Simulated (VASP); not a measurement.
## Cu3Ag2Ir6Rh: relaxation of cell and atoms with PBE

Cu3Ag2Ir6Rh:

```
Cu Rh Ag Ir
1.0
    -3.79341   -3.85887    0.01347
     0.00063    3.84476    3.91489
    -3.80505    3.88399   -3.95475
Cu Rh Ag Ir
3 1 2 6
Direct
  0.31878 0.15073 0.67203
  0.67829 0.33928 0.32521
  0.32520 0.66554 0.67466
  0.17944 0.84978 0.32416
  0.18647 0.35282 0.35385
  0.81608 0.64770 0.65308
  0.50240 0.00435 0.99733
  0.99797 0.00837 0.00137
  0.80885 0.14319 0.66526
  0.49418 0.49235 0.00520
  0.00065 0.49851 0.99369
  0.68024 0.85818 0.32265
```

```yaml
Program: VASP 6.6.1
Task: relaxation of cell and atoms
Functional: PBE
Potentials_or_basis: VASP PAW PBE potentials, release 64 (Cu, Rh_pv, Ag, Ir)
Cutoff: 600 eV
k_mesh: 5 × 4 × 3
Occupations: gaussian, width 0.1 eV
Spin: no spin polarisation
Dipole_correction: no
Further_INCAR_settings: ALGO = Fast; EDIFF = 1e-06; ISYM = 0; IBRION = 2; EDIFFG = -0.04; NSW = 45; ISIF = 3
```

The relaxed volume is 14.44 Å³/atom. The relaxed cell is a = 5.401 Å, b = 5.509 Å, c = 6.717 Å, α = 91.33°, β = 90.95°, γ = 119.78° and the space group after relaxing (to 0.1 Å) is P1 (No. 1). The energy gained by relaxing is 2.8 meV/atom, the ionic steps are 8 and the pressure after relaxing is 0.0 GPa. The largest force after relaxing is 0.035 eV/Å. The band gap on the k mesh is zero (bands 62 and 63 overlap by 0.92 eV).

Forces on the atoms (eV/Å):
```
Cu  -0.009  0.019 -0.021
Cu   0.000 -0.023 -0.001
Cu   0.003 -0.005  0.021
Rh   0.019 -0.004  0.002
Ag  -0.005 -0.003 -0.005
Ag   0.032  0.010 -0.009
Ir  -0.018  0.012 -0.002
Ir  -0.016  0.016 -0.001
Ir  -0.009  0.002  0.005
Ir  -0.008 -0.007  0.003
Ir  -0.001 -0.016  0.010
Ir   0.012  0.001 -0.003
```

Stress tensor (GPa, compression positive):
```
 0.05  0.00  0.00
 0.00  0.01  0.04
 0.00  0.04 -0.12
```

Step by step:
```tsv
step	energy change (eV)	largest force (eV/Å)	pressure (GPa)	volume (Å³)
1	0.0000	0.5028	0.23	173.03
2	-0.0243	0.1992	-0.50	173.54
3	-0.0246	0.1767	-0.56	173.60
4	-0.0285	0.1093	1.12	172.45
5	-0.0292	0.1115	0.59	172.77
6	-0.0327	0.0591	-0.11	173.34
7	-0.0328	0.0656	-0.02	173.26
8	-0.0337	0.0349	-0.02	173.29
```

Final structure:
```
CELL_PARAMETERS angstrom
-3.78399 -3.85353 0.00929
0.00291 3.84154 3.94809
-3.78800 3.86680 -3.97654
ATOMIC_POSITIONS crystal
Cu 0.31879 0.15014 0.67337
Cu 0.67816 0.33884 0.32539
Cu 0.32526 0.66606 0.67422
Rh 0.17796 0.84675 0.32485
Ag 0.18612 0.35150 0.35387
Ag 0.81453 0.64769 0.65110
Ir 0.49952 0.00217 0.99940
Ir 0.99691 0.00389 0.00018
Ir 0.80914 0.14297 0.66721
Ir 0.49847 0.49701 0.00900
Ir 0.00334 0.50399 0.98749
Ir 0.68035 0.85982 0.32239
```

Levels at points of the mesh, in eV from the Fermi level:
```tsv
k point	band 59	band 60	band 61	band 62	band 63	band 64	band 65	band 66
(0.00, 0.00, 0.00)	0.15	0.22	0.64	0.71	0.90	1.29	1.45	1.51
(0.00, 0.50, 0.00)	-0.67	-0.59	-0.32	-0.09	0.08	0.38	0.63	0.71
```

Wall time 2.2 h on 1 thread of Oxide Virtual Turin-like Processor (shared host), peak memory 0.62 GiB.

Caveat: spin-orbit coupling is left out, which moves the levels of the heavy elements.
